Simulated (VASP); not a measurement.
RaSe, 2 atoms in the cell. It takes space group Pm-3m (No. 221, cubic). The conventional cell has a = 4.013 Å, b = 4.013 Å, c = 4.013 Å, α = 90.00°, β = 90.00°, γ = 90.00°. Within 4.6 Å of Ra (site symmetry m-3m) lie 8 Se at 3.48 Å and 6 Ra at 4.01 Å. Within 4.6 Å of Se (site symmetry m-3m) lie 8 Ra at 3.48 Å and 6 Se at 4.01 Å. 

| Quantity | Value |
| --- | --- |
| Program | VASP 6.6.1 |
| Task | single point |
| Functional | PBEsol |
| Potentials or basis | VASP PAW PBE potentials, release 64 (Ra_sv, Se) |
| Cutoff | 520 eV |
| k mesh | 6 × 6 × 6 |
| Occupations | gaussian, width 0.05 eV |
| Spin | no spin polarisation |
| Dipole correction | no |
| Further INCAR settings | ALGO = Normal; EDIFF = 1e-06; NBANDS = 15 |

Potentials or basis: VASP PAW PBE potentials, release 64 (Ra_sv, Se).

Command:

```console
$ cat potpaw_PBE.64/Ra_sv/POTCAR potpaw_PBE.64/Se/POTCAR > POTCAR
$ mpirun -np 1 vasp_std > vasp.out
```

Hardware: 1 thread of Intel(R) Xeon(R) Platinum 8488C (Sapphire Rapids) (shared host).

Task: How long does it take, and how much memory?

Result: Wall time 18 s on 1 thread of Intel(R) Xeon(R) Platinum 8488C (Sapphire Rapids), on a shared host, peak memory 0.19 GiB. Counts: scf iterations 13, k points 20.
